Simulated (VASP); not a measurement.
# Cu (P-6m2) in VASP: single point with PBEsol

Aim: the single point of Cu with PBEsol.

All numbers are computed with VASP 6.6.1; they aren't measurements. Logs are shortened: lines on timing, memory, paths and dates and some standing lists are left out, and cuts for length are marked.

### Step 1. The cell of the first run

The structure is hexagonal, space group P-6m2 (No. 187). The conventional cell has a = 2.520 Å, b = 2.520 Å, c = 16.476 Å, α = 90.00°, β = 90.00°, γ = 120.00°. Cu (site symmetry -6m2) has 12 Cu at 2.52 Å within 3.3 Å. Within 3.3 Å of Cu (site symmetry 3m) lie 12 Cu at 2.52 Å. Cu (site symmetry 3m) has 12 Cu at 2.52 Å within 3.3 Å. Within 3.3 Å of Cu (site symmetry 3m) lie 12 Cu at 2.52 Å. Within 3.3 Å of Cu (site symmetry -6m2) lie 12 Cu at 2.52 Å.

### Step 2. Single point, PBEsol

The input, INCAR:

```
SYSTEM = Cu
  ALGO = Fast
  EDIFF = 1E-6
  ENCUT = 520
  GGA = PS
  ISIF = 2
  ISMEAR = 0
  KPAR = 4
  LASPH = .TRUE.
  LCHARG = .FALSE.
  LREAL = .FALSE.
  LWAVE = .FALSE.
  NBANDS = 54
  NELM = 100
  PREC = Accurate
  SIGMA = 0.1
```

The input, KPOINTS:

```
k-points
0
G
  30 30 6
  0 0 0
```

The input, POSCAR:

```
Cu
1.0
    2.5196362929      0.0000000000      0.0000000000
   -1.2598181465      2.1820690380      0.0000000000
    0.0000000000      0.0000000000     16.4758000500
Cu
8
Direct
    0.0000000000      0.0000000000      0.0000000000
    0.3333333333      0.6666666667      0.1249372266
    0.6666666667      0.3333333333      0.2497623893
    0.3333333333      0.6666666667      0.3749526985
    0.6666666667      0.3333333333      0.5000000000
    0.3333333333      0.6666666667      0.6250473015
    0.6666666667      0.3333333333      0.7502376107
    0.3333333333      0.6666666667      0.8750627734
```

Potentials or basis: VASP PAW PBE potentials, release 64 (Cu).

The run is started by

```bash
$ cat potpaw_PBE.64/Cu/POTCAR > POTCAR
$ mpirun -np 4 vasp_std > vasp.out
```

OUTCAR:

```text
SYSTEM = Cu
   EDIFF = 1E-6
   ENCUT = 520
   GGA = PS
   ISIF = 2
   ISMEAR = 0
   LASPH = .TRUE.
   LREAL = .FALSE.
   NELM = 100
   PREC = Accurate

 ion  position               nearest neighbor table
   1  0.000  0.000  0.000-   2 2.52   8 2.52   2 2.52   8 2.52   2 2.52   8 2.52
   2  0.333  0.667  0.125-   3 2.52   3 2.52   3 2.52   1 2.52   1 2.52   1 2.52
   3  0.667  0.333  0.250-   2 2.52   2 2.52   2 2.52   4 2.52   4 2.52   4 2.52
   4  0.333  0.667  0.375-   5 2.52   5 2.52   5 2.52   3 2.52   3 2.52   3 2.52
   5  0.667  0.333  0.500-   4 2.52   6 2.52   4 2.52   6 2.52   4 2.52   6 2.52
   6  0.333  0.667  0.625-   5 2.52   5 2.52   5 2.52   7 2.52   7 2.52   7 2.52
   7  0.667  0.333  0.750-   8 2.52   8 2.52   8 2.52   6 2.52   6 2.52   6 2.52
   8  0.333  0.667  0.875-   7 2.52   7 2.52   7 2.52   1 2.52   1 2.52   1 2.52

  LATTYP: Found a hexagonal cell.
 ALAT       =     2.5196362929
 C/A-ratio  =     6.5389596492

  Lattice vectors:

 A1 = (   2.5196362929,   0.0000000000,   0.0000000000)
 A2 = (  -1.2598181465,   2.1820690380,   0.0000000000)
 A3 = (   0.0000000000,   0.0000000000,  16.4758000500)

Analysis of symmetry for initial positions (statically):
=====================================================================
 Subroutine PRICEL returns:
 Original cell was already a primitive cell.

 Routine SETGRP: Setting up the symmetry group for a
 hexagonal supercell.

 Subroutine GETGRP returns: Found 12 space group operations
 (whereof 12 operations were pure point group operations)
 out of a pool of 24 trial point group operations.

The static configuration has the point symmetry D_3h.

Analysis of symmetry for dynamics (positions and initial velocities):
=====================================================================
 Subroutine PRICEL returns:
 Original cell was already a primitive cell.

 Routine SETGRP: Setting up the symmetry group for a
 hexagonal supercell.

 Subroutine GETGRP returns: Found 12 space group operations
 (whereof 12 operations were pure point group operations)
 out of a pool of 24 trial point group operations.

The dynamic configuration has the point symmetry D_3h.

 Subroutine INISYM returns: Found 12 space group operations
 (whereof 12 operations are pure point group operations),
 and found     1 'primitive' translations

----------------------------------------------------------------------------------------

                                     Primitive cell

  volume of cell :      90.5843

  direct lattice vectors                    reciprocal lattice vectors
     2.519636293  0.000000000  0.000000000     0.396882678  0.229140321  0.000000000
    -1.259818147  2.182069038  0.000000000     0.000000000  0.458280642  0.000000000
     0.000000000  0.000000000 16.475800050     0.000000000  0.000000000  0.060695080

  length of vectors
     2.519636293  2.519636293 16.475800050     0.458280642  0.458280642  0.060695080

  position of ions in fractional coordinates (direct lattice)
     0.000000000  0.000000000  0.000000000
     0.333333333  0.666666667  0.124937227
     0.666666667  0.333333333  0.249762389
     0.333333333  0.666666667  0.374952699
     0.666666667  0.333333333  0.500000000
     0.333333333  0.666666667  0.625047301
     0.666666667  0.333333333  0.750237611
     0.333333333  0.666666667  0.875062773

  ion indices of the primitive-cell ions
   primitive index   ion index
                 1           1
                 2           2
                 3           3
                 4           4
                 5           5
                 6           6
                 7           7
                 8           8

----------------------------------------------------------------------------------------

 KPOINTS: k-points

Automatic generation of k-mesh.
 Grid dimensions read from file:
 generate k-points for:   30   30    6

 Generating k-lattice:

  Cartesian coordinates                     Fractional coordinates (reciprocal lattice)
     0.013229423  0.007638011  0.000000000     0.033333333  0.000000000  0.000000000
     0.000000000  0.015276021  0.000000000     0.000000000  0.033333333  0.000000000
     0.000000000  0.000000000  0.010115847     0.000000000  0.000000000  0.166666667

  Length of vectors
     0.015276021  0.015276021  0.010115847

  Shift w.r.t. Gamma in fractional coordinates (k-lattice)
     0.000000000  0.000000000  0.000000000

 Subroutine IBZKPT returns following result:
 ===========================================

 Found    364 irreducible k-points:

 Following reciprocal coordinates:
            Coordinates               Weight
  0.000000  0.000000  0.000000      1.000000
  0.033333  0.000000  0.000000      6.000000
  0.066667  0.000000  0.000000      6.000000
  0.100000  0.000000  0.000000      6.000000
  0.133333  0.000000  0.000000      6.000000
  0.166667 -0.000000  0.000000      6.000000
[... 16 lines left out ...]
  0.233333  0.033333  0.000000     12.000000
  0.266667  0.033333  0.000000     12.000000
 [... further k-points ...]
   k-points           NKPTS =    364   k-points in BZ     NKDIM =    364   number of bands    NBANDS=     54
   number of dos      NEDOS =    301   number of ions     NIONS =      8
   total plane-waves  NPLWV =  50400
   dimension x,y,z NGX =    20 NGY =   20 NGZ =  126
   dimension x,y,z NGXF=    40 NGYF=   40 NGZF=  252
   ions per type =               8
   NGX,Y,Z   is equivalent  to a cutoff of  13.20, 13.20, 12.71 a.u.
   NGXF,Y,Z  is equivalent  to a cutoff of  26.39, 26.39, 25.43 a.u.
 SYSTEM =  Cu
   PREC   = accura    normal or accurate (medium, high low for compatibility)
   ISTART =      0    job   : 0-new  1-cont  2-samecut
   ICHARG =      2    charge: 1-file 2-atom 10-const
   ISPIN  =      1    spin polarized calculation?
   LNONCOLLINEAR =      F non collinear calculations
   LSORBIT =      F    spin-orbit coupling
   LASPH  =      T    aspherical Exc in radial PAW
   ENCUT  =  520.0 eV  38.22 Ry    6.18 a.u.   4.68  4.68 30.63*2*pi/ulx,y,z
   NELM   =    100;   NELMIN=  2; NELMDL= -5     # of ELM steps
   EDIFF  = 0.1E-05   stopping-criterion for ELM
   LREAL  =      F    real-space projection
   EDIFFG = 0.1E-04   stopping-criterion for IOM
   NSW    =      0    number of steps for IOM
   IBRION =     -1    ionic relax: 0-MD 1-quasi-New 2-CG
   NFREE  =      0    steps in history (QN), initial steepest desc. (CG)
   ISIF   =      2    stress and relaxation
   ISYM   =      2    0-nonsym 1-usesym 2-fastsym
   POTIM  = 0.5000    time-step for ionic-motion
   TEBEG  =    0.0;   TEEND  =   0.0 temperature during run
   PSTRESS=    0.0 pullay stress
   NELECT =      88.0000    total number of electrons
   NUPDOWN=      -1.0000    fix difference up-down
   EMIN   =  10.00;   EMAX   =-10.00  energy-range for DOS
   EFERMI =   0.00;   METHOD = LEGACY
   ISMEAR =     0;   SIGMA  =   0.10  broadening in eV -4-tet -1-fermi 0-gaus
   EFERMI_NEDOS =   21; number of points for ismear=-14 and -15
   IALGO  =     68    algorithm
   IMIX   =      4    mixing-type and parameters
     AMIX     =   0.40;   BMIX     =  1.00
     AMIX_MAG =   1.60;   BMIX_MAG =  1.00
  volume/ion in A,a.u.               =      11.32        76.41
  Fermi-wavevector in a.u.,A,eV,Ry     =   1.621380  3.063964 35.767983  2.628873
  Thomas-Fermi vector in A             =   2.715165
   LORBIT       =      0    0 simple, 1 ext, 2 COOP (PROOUT), +10 PAW based schemes
   GGA     = PS    functional components
   LHFCALC =     F    Hartree Fock is set to
   AEXX    =    0.0000 exact exchange contribution
   IVDW    =     0    specifies the selected vdW correction
   LEPSILON=     F    determine dielectric tensor
   LRPA    =     F    only Hartree local field effects (RPA)
 non-spin polarized calculation
 RMM-DIIS sequential band-by-band and
 Gauss-broadening in eV      SIGMA  =   0.10
  energy-cutoff  :      520.00
  volume of cell :       90.58
 maximum number of plane-waves:      2474
 NGX is ok and might be reduce to    20

 number of electron      87.9999972 magnetization

 Free energy of the ion-electron system (eV)
  ---------------------------------------------------
  ext. energy  EPLUGINS =         0.00000000
  ---------------------------------------------------
  free energy    TOTEN  =       -34.42417752 eV

  energy without entropy =      -34.41206286  energy(sigma->0) =      -34.41812019

 E-fermi :   7.9126     XC(G=0): -13.1554

 val. band max:        7.9087923623   @ k =   0.3000   0.2000   0.1667
 cond. band min:       7.9158747611   @ k =   0.4667   0.0000   0.3333
 fundamental gap:      0.0070823988
 Fermi energy:         7.9126485116

 k-point     1 :       0.0000    0.0000    0.0000
  band No.  band energies     occupation
      1      -1.7838      2.00000
      2      -1.2043      2.00000
      3      -1.2033      2.00000
      4       0.3939      2.00000
      5       0.3970      2.00000
      6       2.1381      2.00000
[... 46 lines left out ...]
     53      20.6767      0.00000
     54      27.1481      0.00000

 k-point     2 :       0.0333    0.0000    0.0000
  band No.  band energies     occupation
      1      -1.7466      2.00000
      2      -1.1680      2.00000
      3      -1.1670      2.00000
      4       0.4272      2.00000
      5       0.4304      2.00000
      6       2.1656      2.00000
[... 46 lines left out ...]
     53      20.7056      0.00000
     54      27.1765      0.00000
[... 1195 lines left out ...]
     53      19.1516      0.00000
     54      19.1868      0.00000

 k-point    24 :       0.2667    0.0333    0.0000
  band No.  band energies     occupation
      1       0.7124      2.00000
      2       1.1606      2.00000
      3       1.1616      2.00000
      4       2.2744      2.00000
      5       2.2776      2.00000
      6       3.2854      2.00000
[... 46 lines left out ...]
     53      17.8215      0.00000
     54      17.9000      0.00000

 [... further k-points ...]

------------------------ aborting loop because EDIFF is reached ----------------------------------------

  FORCE on cell =-STRESS in cart. coord.  units (eV):
  Direction    XX          YY          ZZ          XY          YZ          ZX
  --------------------------------------------------------------------------------------
  -------------------------------------------------------------------------------------
  Total        0.1278409      0.1278409      0.4087745     -0.0000000     -0.0000000      0.0000000
  in kB        2.2611398      2.2611398      7.2300534     -0.0000000     -0.0000000      0.0000000
  external PRESSURE =       3.9174443 kB  Pullay stress =       0.0000000 kB

 VOLUME and BASIS-vectors are now :
 -----------------------------------------------------------------------------
  energy-cutoff  :      520.00
  volume of cell :       90.58
      direct lattice vectors                 reciprocal lattice vectors
     2.519636293  0.000000000  0.000000000     0.396882678  0.229140321  0.000000000
    -1.259818147  2.182069038  0.000000000     0.000000000  0.458280642  0.000000000
     0.000000000  0.000000000 16.475800050     0.000000000  0.000000000  0.060695080

 POSITION                                       TOTAL-FORCE (eV/Angst)
 -----------------------------------------------------------------------------------
      0.00000      0.00000      0.00000         0.000000      0.000000     -0.000000
     -0.00000      1.45471      2.05844         0.000000     -0.000000     -0.000196
      1.25982      0.72736      4.11504        -0.000000      0.000000      0.001920
     -0.00000      1.45471      6.17765         0.000000     -0.000000     -0.000999
      1.25982      0.72736      8.23790        -0.000000      0.000000     -0.000000
     -0.00000      1.45471     10.29815        -0.000000      0.000000      0.000999
      1.25982      0.72736     12.36076        -0.000000      0.000000     -0.001920
     -0.00000      1.45471     14.41736         0.000000      0.000000      0.000196
 -----------------------------------------------------------------------------------
    total drift:                                0.000001     -0.000001      0.000000

  FREE ENERGIE OF THE ION-ELECTRON SYSTEM (eV)
  ---------------------------------------------------
  free  energy   TOTEN  =       -34.4241775163 eV

  energy  without entropy=      -34.4120628578  energy(sigma->0) =      -34.41812019
```

Wall time 20 min (4 MPI ranks of Oxide Virtual Turin-like, shared host); peak memory 1.1 GiB.

What came out:

- Free energy: -34.4242 eV
- Pressure: 0.4 GPa
- Band gap on the k mesh: zero (bands 44 and 45 overlap by 5.39 eV)

Caveat: the PAW data sets were made with another functional, which shifts forces and pressure a little.
